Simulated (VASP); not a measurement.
# Mg3ZrN (P-6m2) in VASP: single point with PBE

Aim: the single point of Mg3ZrN with PBE.

Program: VASP 6.6.1. These are calculated values, not measurements. Logs are shortened: lines on timing, memory, paths and dates and some standing lists are left out, and cuts for length are marked.

**1. The cell of the first run**

The structure is hexagonal, space group P-6m2 (No. 187). Conventional cell: a = 6.361 Å, b = 6.361 Å, c = 2.929 Å, α = 90.00°, β = 90.00°, γ = 120.00°. Mg (site symmetry mm2) has 1 N at 1.96 Å within 2.6 Å. Within 3.9 Å of Zr (site symmetry -6m2) lie 2 Zr at 2.93 Å and 6 Mg at 3.18 Å and 3 N at 3.67 Å. N (site symmetry -6m2) has 3 Mg at 1.96 Å within 2.6 Å.

The cell was generated, and may not be a known phase.

**2. Single point, PBE**

The input, INCAR:

```
SYSTEM = Mg3ZrN
ALGO = Normal
EDIFF = 1E-6
ENCUT = 600
GGA = PE
GGA_COMPAT = .FALSE.
ISIF = 2
ISMEAR = 0
LASPH = .TRUE.
LCHARG = .FALSE.
LREAL = .FALSE.
LWAVE = .FALSE.
NBANDS = 20
NELM = 120
PREC = Accurate
SIGMA = 0.2
```

The input, KPOINTS:

```
k-points
0
G
  4 4 4
  0 0 0
```

The input, POSCAR:

```
Mg3ZrN
1.0
    6.3605552856     -0.0000000036      0.0000000000
   -3.1802776397      5.5084024613      0.0000000000
    0.0000000000      0.0000000000      2.9292559994
Mg Zr N
3 1 1
Direct
    0.8216654444      0.1783345556      0.0000000000
    0.8216654444      0.6433308889      0.0000000000
    0.3566691111      0.1783345556      0.0000000000
    0.3333333333      0.6666666667      0.0000000000
    0.0000000000      0.0000000000      0.0000000000
```

Potentials or basis: VASP PAW PBE potentials, release 64 (Mg, Zr_sv, N).

Run with:

```bash
$ cat potpaw_PBE.64/Mg/POTCAR potpaw_PBE.64/Zr_sv/POTCAR potpaw_PBE.64/N/POTCAR > POTCAR
$ mpirun -np 1 vasp_std > vasp.out
```

OUTCAR:

```text
SYSTEM = Mg3ZrN
   EDIFF = 1E-6
   ENCUT = 600
   GGA = PE
   ISIF = 2
   ISMEAR = 0
   LASPH = .TRUE.
   LREAL = .FALSE.
   NELM = 120
   PREC = Accurate

 ion  position               nearest neighbor table
   1  0.822  0.178  0.000-   5 1.96   3 2.96   2 2.96   4 3.18   4 3.18   3 3.40   2 3.40
   2  0.822  0.643  0.000-   5 1.96   3 2.96   1 2.96   4 3.18   4 3.18   3 3.40   1 3.40
   3  0.357  0.178  0.000-   5 1.96   2 2.96   1 2.96   4 3.18   4 3.18   2 3.40   1 3.40
   4  0.333  0.667  0.000-   1 3.18   1 3.18   2 3.18   2 3.18   3 3.18   3 3.18
   5  0.000  0.000  0.000-   3 1.96   2 1.96   1 1.96

  LATTYP: Found a hexagonal cell.
 ALAT       =     6.3605552856
 C/A-ratio  =     0.4605346338

  Lattice vectors:

 A1 = (   6.3605552856,  -0.0000000036,   0.0000000000)
 A2 = (  -3.1802776397,   5.5084024613,   0.0000000000)
 A3 = (   0.0000000000,   0.0000000000,   2.9292559994)

Analysis of symmetry for initial positions (statically):
=====================================================================
 Subroutine PRICEL returns:
 Original cell was already a primitive cell.

 Routine SETGRP: Setting up the symmetry group for a
 hexagonal supercell.

 Subroutine GETGRP returns: Found 12 space group operations
 (whereof 12 operations were pure point group operations)
 out of a pool of 24 trial point group operations.

The static configuration has the point symmetry D_3h.

Analysis of symmetry for dynamics (positions and initial velocities):
=====================================================================
 Subroutine PRICEL returns:
 Original cell was already a primitive cell.

 Routine SETGRP: Setting up the symmetry group for a
 hexagonal supercell.

 Subroutine GETGRP returns: Found 12 space group operations
 (whereof 12 operations were pure point group operations)
 out of a pool of 24 trial point group operations.

The dynamic configuration has the point symmetry D_3h.

 Subroutine INISYM returns: Found 12 space group operations
 (whereof 12 operations are pure point group operations),
 and found     1 'primitive' translations

----------------------------------------------------------------------------------------

                                     Primitive cell

  volume of cell :     102.6309

  direct lattice vectors                    reciprocal lattice vectors
     6.360555286 -0.000000004  0.000000000     0.157218978  0.090770419  0.000000000
    -3.180277640  5.508402461  0.000000000     0.000000000  0.181540838  0.000000000
     0.000000000  0.000000000  2.929255999     0.000000000  0.000000000  0.341383614

  length of vectors
     6.360555286  6.360555286  2.929255999     0.181540838  0.181540838  0.341383614

  position of ions in fractional coordinates (direct lattice)
     0.821665444  0.178334556  0.000000000
     0.821665444  0.643330889  0.000000000
     0.356669111  0.178334556  0.000000000
     0.333333333  0.666666667  0.000000000
     0.000000000  0.000000000  0.000000000

  ion indices of the primitive-cell ions
   primitive index   ion index
                 1           1
                 2           2
                 3           3
                 4           4
                 5           5

----------------------------------------------------------------------------------------

 KPOINTS: k-points

Automatic generation of k-mesh.
 Grid dimensions read from file:
 generate k-points for:    4    4    4

 Generating k-lattice:

  Cartesian coordinates                     Fractional coordinates (reciprocal lattice)
     0.039304744  0.022692605  0.000000000     0.250000000  0.000000000  0.000000000
     0.000000000  0.045385210  0.000000000    -0.000000000  0.250000000  0.000000000
     0.000000000  0.000000000  0.085345904     0.000000000  0.000000000  0.250000000

  Length of vectors
     0.045385210  0.045385210  0.085345904

  Shift w.r.t. Gamma in fractional coordinates (k-lattice)
     0.000000000  0.000000000  0.000000000

 Subroutine IBZKPT returns following result:
 ===========================================

 Found     12 irreducible k-points:

 Following reciprocal coordinates:
            Coordinates               Weight
  0.000000  0.000000  0.000000      1.000000
  0.250000 -0.000000  0.000000      6.000000
  0.500000 -0.000000  0.000000      3.000000
  0.250000  0.250000  0.000000      6.000000
  0.000000  0.000000  0.250000      2.000000
  0.250000 -0.000000  0.250000     12.000000
  0.500000 -0.000000  0.250000      6.000000
  0.250000  0.250000  0.250000     12.000000
  0.000000  0.000000  0.500000      1.000000
  0.250000 -0.000000  0.500000      6.000000
  0.500000 -0.000000  0.500000      3.000000
  0.250000  0.250000  0.500000      6.000000
   k-points           NKPTS =     12   k-points in BZ     NKDIM =     12   number of bands    NBANDS=     20
   number of dos      NEDOS =    301   number of ions     NIONS =      5
   total plane-waves  NPLWV =  69984
   dimension x,y,z NGX =    54 NGY =   54 NGZ =   24
   dimension x,y,z NGXF=   108 NGYF=  108 NGZF=   48
   ions per type =               3   1   1
   NGX,Y,Z   is equivalent  to a cutoff of  14.11, 14.11, 13.62 a.u.
   NGXF,Y,Z  is equivalent  to a cutoff of  28.23, 28.23, 27.24 a.u.
 SYSTEM =  Mg3ZrN
   PREC   = accura    normal or accurate (medium, high low for compatibility)
   ISTART =      0    job   : 0-new  1-cont  2-samecut
   ICHARG =      2    charge: 1-file 2-atom 10-const
   ISPIN  =      1    spin polarized calculation?
   LNONCOLLINEAR =      F non collinear calculations
   LSORBIT =      F    spin-orbit coupling
   LASPH  =      T    aspherical Exc in radial PAW
   ENCUT  =  600.0 eV  44.10 Ry    6.64 a.u.  12.70 12.70  5.85*2*pi/ulx,y,z
   NELM   =    120;   NELMIN=  2; NELMDL= -5     # of ELM steps
   EDIFF  = 0.1E-05   stopping-criterion for ELM
   LREAL  =      F    real-space projection
   EDIFFG = 0.1E-04   stopping-criterion for IOM
   NSW    =      0    number of steps for IOM
   IBRION =     -1    ionic relax: 0-MD 1-quasi-New 2-CG
   NFREE  =      0    steps in history (QN), initial steepest desc. (CG)
   ISIF   =      2    stress and relaxation
   ISYM   =      2    0-nonsym 1-usesym 2-fastsym
   POTIM  = 0.5000    time-step for ionic-motion
   TEBEG  =    0.0;   TEEND  =   0.0 temperature during run
   PSTRESS=    0.0 pullay stress
   NELECT =      23.0000    total number of electrons
   NUPDOWN=      -1.0000    fix difference up-down
   EMIN   =  10.00;   EMAX   =-10.00  energy-range for DOS
   EFERMI =   0.00;   METHOD = LEGACY
   ISMEAR =     0;   SIGMA  =   0.20  broadening in eV -4-tet -1-fermi 0-gaus
   EFERMI_NEDOS =   21; number of points for ismear=-14 and -15
   IALGO  =     38    algorithm
   IMIX   =      4    mixing-type and parameters
     AMIX     =   0.40;   BMIX     =  1.00
     AMIX_MAG =   1.60;   BMIX_MAG =  1.00
  volume/ion in A,a.u.               =      20.53       138.52
  Fermi-wavevector in a.u.,A,eV,Ry     =   0.994393  1.879130 13.453681  0.988818
  Thomas-Fermi vector in A             =   2.126341
   LORBIT       =      0    0 simple, 1 ext, 2 COOP (PROOUT), +10 PAW based schemes
   GGA     = PE    functional components
   LHFCALC =     F    Hartree Fock is set to
   AEXX    =    0.0000 exact exchange contribution
   IVDW    =     0    specifies the selected vdW correction
   LEPSILON=     F    determine dielectric tensor
   LRPA    =     F    only Hartree local field effects (RPA)
 non-spin polarized calculation
 Gauss-broadening in eV      SIGMA  =   0.20
  energy-cutoff  :      600.00
  volume of cell :      102.63
 maximum number of plane-waves:      3480
 NGX is ok and might be reduce to    54

 number of electron      23.0000000 magnetization

 Free energy of the ion-electron system (eV)
  ---------------------------------------------------
  ext. energy  EPLUGINS =         0.00000000
  ---------------------------------------------------
  free energy    TOTEN  =       -18.71525042 eV

  energy without entropy =      -18.62561985  energy(sigma->0) =      -18.67043514

 E-fermi :   3.8579     XC(G=0):  -9.1698

 val. band max:        3.7914538835   @ k =   0.5000  -0.0000   0.2500
 cond. band min:       3.8863793792   @ k =   0.2500   0.2500   0.2500
 fundamental gap:      0.0949254957
 Fermi energy:         3.8578630281

 k-point     1 :       0.0000    0.0000    0.0000
  band No.  band energies     occupation
      1     -45.8073      2.00000
      2     -23.8415      2.00000
      3     -23.8415      2.00000
      4     -23.2242      2.00000
      5      -9.7219      2.00000
      6      -1.5346      2.00000
[... 12 lines left out ...]
     19       7.2570      0.00000
     20       9.1394      0.00000

 k-point     2 :       0.2500   -0.0000    0.0000
  band No.  band energies     occupation
      1     -45.8073      2.00000
      2     -23.8418      2.00000
      3     -23.8416      2.00000
      4     -23.2242      2.00000
      5      -9.7141      2.00000
      6      -1.6457      2.00000
[... 12 lines left out ...]
     19       7.2220      0.00000
     20      10.1054      0.00000

 k-point     3 :       0.5000   -0.0000    0.0000
  band No.  band energies     occupation
      1     -45.8073      2.00000
      2     -23.8422      2.00000
      3     -23.8417      2.00000
      4     -23.2242      2.00000
      5      -9.7064      2.00000
      6      -1.6735      2.00000
[... 12 lines left out ...]
     19       8.0497      0.00000
     20       9.8110      0.00000

 k-point     4 :       0.2500    0.2500    0.0000
  band No.  band energies     occupation
      1     -45.8073      2.00000
      2     -23.8420      2.00000
      3     -23.8418      2.00000
      4     -23.2242      2.00000
      5      -9.7065      2.00000
      6      -1.5763      2.00000
[... 153 lines left out ...]
 k-point    11 :       0.5000   -0.0000    0.5000
  band No.  band energies     occupation
      1     -45.6815      2.00000
      2     -24.2802      2.00000
      3     -23.7161      2.00000
      4     -23.7158      2.00000
      5      -8.9478      2.00000
      6       0.3400      2.00000
[... 12 lines left out ...]
     19       8.5457      0.00000
     20       8.7229      0.00000

 k-point    12 :       0.2500    0.2500    0.5000
  band No.  band energies     occupation
      1     -45.6815      2.00000
      2     -24.2802      2.00000
      3     -23.7160      2.00000
      4     -23.7158      2.00000
      5      -8.9478      2.00000
      6       0.3470      2.00000
[... 12 lines left out ...]
     19       8.2654      0.00000
     20       9.3688      0.00000

------------------------ aborting loop because EDIFF is reached ----------------------------------------

  FORCE on cell =-STRESS in cart. coord.  units (eV):
  Direction    XX          YY          ZZ          XY          YZ          ZX
  --------------------------------------------------------------------------------------
  -------------------------------------------------------------------------------------
  Total        0.3857603      0.3857603     -0.0385922     -0.0000000     -0.0000000      0.0000000
  in kB        6.0221296      6.0221296     -0.6024649     -0.0000000     -0.0000000      0.0000000
  external PRESSURE =       3.8139314 kB  Pullay stress =       0.0000000 kB

 VOLUME and BASIS-vectors are now :
 -----------------------------------------------------------------------------
  energy-cutoff  :      600.00
  volume of cell :      102.63
      direct lattice vectors                 reciprocal lattice vectors
     6.360555286 -0.000000004  0.000000000     0.157218978  0.090770419  0.000000000
    -3.180277640  5.508402461  0.000000000     0.000000000  0.181540838  0.000000000
     0.000000000  0.000000000  2.929255999     0.000000000  0.000000000  0.341383614

 POSITION                                       TOTAL-FORCE (eV/Angst)
 -----------------------------------------------------------------------------------
      4.65910      0.98234      0.00000        -0.024737      0.014282     -0.000000
      3.18028      3.54373      0.00000        -0.000000     -0.028564      0.000000
      1.70146      0.98234      0.00000         0.024737      0.014282     -0.000000
      0.00000      3.67227      0.00000         0.000000      0.000000     -0.000000
      0.00000      0.00000      0.00000         0.000000     -0.000000     -0.000000
 -----------------------------------------------------------------------------------
    total drift:                                0.000001     -0.000000     -0.000000

  FREE ENERGIE OF THE ION-ELECTRON SYSTEM (eV)
  ---------------------------------------------------
  free  energy   TOTEN  =       -18.7152504210 eV

  energy  without entropy=      -18.6256198491  energy(sigma->0) =      -18.67043514
```

It took 57 s on 1 thread of Intel Xeon (Emerald Rapids), shared host; peak memory 0.26 GiB.

What came out:

| Quantity | Value |
| --- | --- |
| Free energy | -18.7153 eV |
| Pressure | 0.4 GPa |
| Largest force | 0.029 eV/Å |
| Band gap on the k mesh | zero (an odd number of electrons rules out a gap without spin polarisation) |

Forces in eV/Å, atoms in the order of the input:
```
Mg  -0.025  0.014  0.000
Mg   0.000 -0.029  0.000
Mg   0.025  0.014  0.000
Zr   0.000  0.000  0.000
N    0.000  0.000  0.000
```

Stress tensor (GPa, compression positive):
```
 0.60  0.00  0.00
 0.00  0.60  0.00
 0.00  0.00 -0.06
```

Levels at points of the mesh, in eV from the Fermi level:
```
           k point  band 9  band 10  band 11  band 12  band 13  band 14
(0.00, 0.00, 0.00)   -2.18    -1.66    -1.66     0.07     0.25     0.86
(0.50, 0.00, 0.00)   -2.35    -1.57    -1.37    -0.63     0.25     0.78
(0.00, 0.00, 0.50)   -1.61    -1.37    -1.37    -0.34     0.71     0.71
(0.50, 0.00, 0.50)   -1.65    -1.50    -0.57     0.18     0.20     0.67
```

Caveat: the k points lie up to 0.54 Å⁻¹ apart, too coarse for converged energies and pressures of a metal.

The gap in the log of VASP goes by the Fermi energy; the results here count the filled bands.